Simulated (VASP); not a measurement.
A run of VASP 6.6.1 is set up as follows.

INCAR

```
PREC = Accurate ; ENCUT = 600
EDIFF = 1E-6 ; ISMEAR = 0
SIGMA = 0.1 ; LREAL = False
LASPH = True ; NELM = 150
ALGO = Normal ; ISIF = 3
LWAVE = False ; LCHARG = False
ISPIN = 2 ; MAGMOM = 0 0 0 1 1 1
LORBIT = 11 ; GGA = PE
IBRION = 2 ; NSW = 90
EDIFFG = -0.04
```

File KPOINTS:

```
regular mesh
0
Gamma
  6 6 4
```

Contents of POSCAR:

```
CaMg2O3
1.0
    4.1182737400      0.0000000000      0.0000000000
   -2.0591368700      3.5665296800      0.0000000000
    0.0000000000      0.0000000000      6.6080725000
Ca Mg O
1 2 3
Direct
    0.0000000000      0.0000000000      0.0000000000
    0.3333333300      0.6666666700      0.2557500000
    0.6666666700      0.3333333300      0.7442500000
    0.3333333300      0.6666666700      0.6460000300
    0.6666666700      0.3333333300      0.3539999700
    0.0000000000      0.0000000000      0.5000000000
```

Potentials or basis: VASP PAW PBE potentials, release 64 (Ca_sv, Mg, O).

The run is started by

```bash
$ cat potpaw_PBE.64/Ca_sv/POTCAR potpaw_PBE.64/Mg/POTCAR potpaw_PBE.64/O/POTCAR > POTCAR
$ mpirun -np 1 vasp_std > vasp.out
```

Problem. What does it give for the relaxed cell?

Solution. a = 3.149 Å, b = 3.149 Å, c = 7.724 Å, α = 90.00°, β = 90.00°, γ = 120.00°.

Problem. Estimate the net moment.

Solution. 0.00 μB per cell.

Problem. Estimate the space group after relaxing (to 0.1 Å).

Solution. P-3m1 (No. 164).

The path:
| step | energy change (eV) | largest force (eV/Å) | pressure (GPa) | volume (Å³) |
| --- | --- | --- | --- | --- |
| 1 | 0.0000 | 4.7939 | -7.86 | 97.06 |
| 2 | -3.3540 | 4.7470 | -7.49 | 86.30 |
| 3 | -6.2567 | 13.6692 | 51.02 | 58.42 |
| 4 | -6.3308 | 4.9463 | 0.72 | 73.23 |
| 5 | -7.8403 | 7.2590 | 14.90 | 65.58 |
| 6 | -9.5901 | 5.4386 | 11.41 | 64.91 |
| 7 | -10.6982 | 2.3828 | 9.62 | 63.94 |
| 8 | -10.7097 | 2.5223 | 9.70 | 63.84 |
| 9 | -11.1222 | 1.3152 | 1.84 | 66.14 |
| 10 | -11.2929 | 0.7220 | -3.67 | 68.36 |
| 11 | -11.2553 | 0.7273 | -11.08 | 72.91 |
| 12 | -11.3262 | 0.6555 | -7.58 | 70.42 |
| 13 | -11.5796 | 0.6525 | -5.47 | 68.65 |
| 14 | -12.3243 | 0.6478 | 4.92 | 63.22 |
| 15 | -12.0358 | 1.4359 | 54.88 | 52.04 |
| 16 | -12.7059 | 0.3658 | 18.12 | 58.96 |
| 17 | -12.6749 | 0.5221 | 31.80 | 55.84 |
| 18 | -12.7247 | 0.3416 | 26.81 | 56.88 |
| 19 | -12.7980 | 0.4278 | 27.64 | 56.75 |
| 20 | -12.9800 | 0.7369 | 30.41 | 56.33 |
| 21 | -13.0979 | 1.5552 | 37.22 | 55.32 |
| 22 | -13.4019 | 1.5745 | 32.44 | 56.38 |
| 23 | -14.0554 | 1.6109 | 20.15 | 59.58 |
| 24 | -14.3170 | 1.5785 | 2.72 | 66.00 |
| 25 | -14.3707 | 1.6059 | 6.92 | 64.17 |
| 26 | -14.4610 | 1.3854 | 5.63 | 64.57 |
| 27 | -14.6337 | 0.7390 | 2.16 | 65.78 |
| 28 | -14.5922 | 0.4450 | -3.15 | 68.14 |
| 29 | -14.6732 | 0.4362 | -0.39 | 66.81 |
| 30 | -14.6938 | 0.3394 | -0.45 | 66.77 |
| 31 | -14.7257 | 0.0462 | -0.65 | 66.64 |
| 32 | -14.7265 | 0.0219 | -0.67 | 66.61 |
| 33 | -14.7272 | 0.0119 | -0.12 | 66.33 |

Caveat: the volume moved by over 15 % at a fixed basis, so the end points are rough.

Cost: the PBE cell relaxation behind this (6 atoms in its input) took 66 min (wall time) on one MPI rank of Intel Xeon 8259CL. The host was shared with other jobs.
